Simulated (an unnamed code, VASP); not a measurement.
# Two plane-wave programs on CoSi2

INCAR

```
PREC = Accurate
ENCUT = 520
EDIFF = 1E-7
ISMEAR = 0
SIGMA = 0.15
LREAL = False
LASPH = True
NELM = 60
ALGO = Fast
ISIF = 2
LWAVE = False
LCHARG = False
GGA = PE
NBANDS = 46
```

KPOINTS

```
regular mesh
0
Gamma
  12 12 5
```

POSCAR

```
CoSi2
1.0
   -2.6799390577     -2.6799390577      0.0000000000
    2.6799390577     -2.6799390577      0.0000000000
   -0.4464778470      0.0000000000     10.7197562308
Co Si
4 8
Direct
    0.4843812500      0.5156187500      0.1875000000
   -0.0364437500      0.0364437500      0.4375000000
    0.4427312500      0.5572687500      0.6875000000
   -0.0780937500      0.0780937500      0.9375000000
    0.4947937500      0.0052062500      0.0625000000
   -0.0260312500      0.5260312500      0.3125000000
    0.4531437500      0.0468562500      0.5625000000
   -0.0676812500      0.5676812500      0.8125000000
    0.4739687500      0.0260312500      0.3125000000
   -0.0468562500      0.5468562500      0.5625000000
    0.4323187500      0.0676812500      0.8125000000
   -0.0052062500      0.5052062500      0.0625000000
```

Input for the unnamed code:

```yaml
crystal:
  lattice:
    - [-2.6799390577, -2.6799390577, 0.0]
    - [2.6799390577, -2.6799390577, 0.0]
    - [-0.446477847, 0.0, 10.7197562308]
  atoms:
    - { symbol: Co, position: [0.48438125, 0.51561875, 0.1875] }
    - { symbol: Co, position: [-0.03644375, 0.03644375, 0.4375] }
    - { symbol: Co, position: [0.44273125, 0.55726875, 0.6875] }
    - { symbol: Co, position: [-0.07809375, 0.07809375, 0.9375] }
    - { symbol: Si, position: [0.49479375, 0.00520625, 0.0625] }
    - { symbol: Si, position: [-0.02603125, 0.52603125, 0.3125] }
    - { symbol: Si, position: [0.45314375, 0.04685625, 0.5625] }
    - { symbol: Si, position: [-0.06768125, 0.56768125, 0.8125] }
    - { symbol: Si, position: [0.47396875, 0.02603125, 0.3125] }
    - { symbol: Si, position: [-0.04685625, 0.54685625, 0.5625] }
    - { symbol: Si, position: [0.43231875, 0.06768125, 0.8125] }
    - { symbol: Si, position: [-0.00520625, 0.50520625, 0.0625] }
basis:
  ecutwfc: 420
kpoints:
  mp_grid: { grid: [12, 12, 5] }
hamiltonian:
  xc: pbe
scf:
  occupations: { method: gaussian, width: 0.15 }
output:
  forces: true
  stress: true
  eigenvalues: true
```

Alike in both runs: task single point; functional PBE; k mesh 12 × 12 × 5; occupations gaussian, width 0.15 eV; no spin polarisation.

|  | VASP | unnamed code |
| --- | --- | --- |
| version | VASP 6.6.1 | unnamed code |
| potentials or method | VASP PAW PBE potentials, release 64 (Co, Si) | scalar-relativistic, plane waves, PAW |
| plane-wave cutoff (eV) | 520 | 420 |
| valence electrons in the cell | 68 | 100 |

VASP gave:

```
gap on the k mesh at the Fermi level (eV)                     : none
pressure (GPa)                                                : 1.9
traceless stress, the component that is largest in VASP (GPa) : 5.34
rms of the force components (eV/Å)                            : 0.720
```

Question: Estimate the unnamed code's values.

Answer: gap on the k mesh at the Fermi level (eV): none; pressure (GPa): 2.0; traceless stress, the component that is largest in VASP (GPa): 5.34; rms of the force components (eV/Å): 0.715.

Atom by atom the forces differ by 0.007 eV/Å (rms over components). A gap of «none» marks a metal or a gap that the smearing closes. VASP's potentials hold 68 valence electrons a cell and the unnamed code's 100, so a difference there can come from the potentials and not from the codes.

Cost of the runs:

|  | unnamed code | VASP |
| --- | --- | --- |
| wall time | 89 s | not given |
| run on | 2 threads | 1 core |
| processor | AMD EPYC 7R43 (Zen 3) | virtual AMD Turin |
| launch command | `dft run input.yaml --threads 2 --pin off --max-ram 5120MiB --backend cpu --events-out ev --progress --plain --runs-dir out` | `mpirun -np 1 vasp_std > vasp.out` |

Each run was timed once on a host shared with other jobs, which can slow it. A run may also have computed things that aren't shown. The unnamed code was a development build. These times show the scale of the cost.
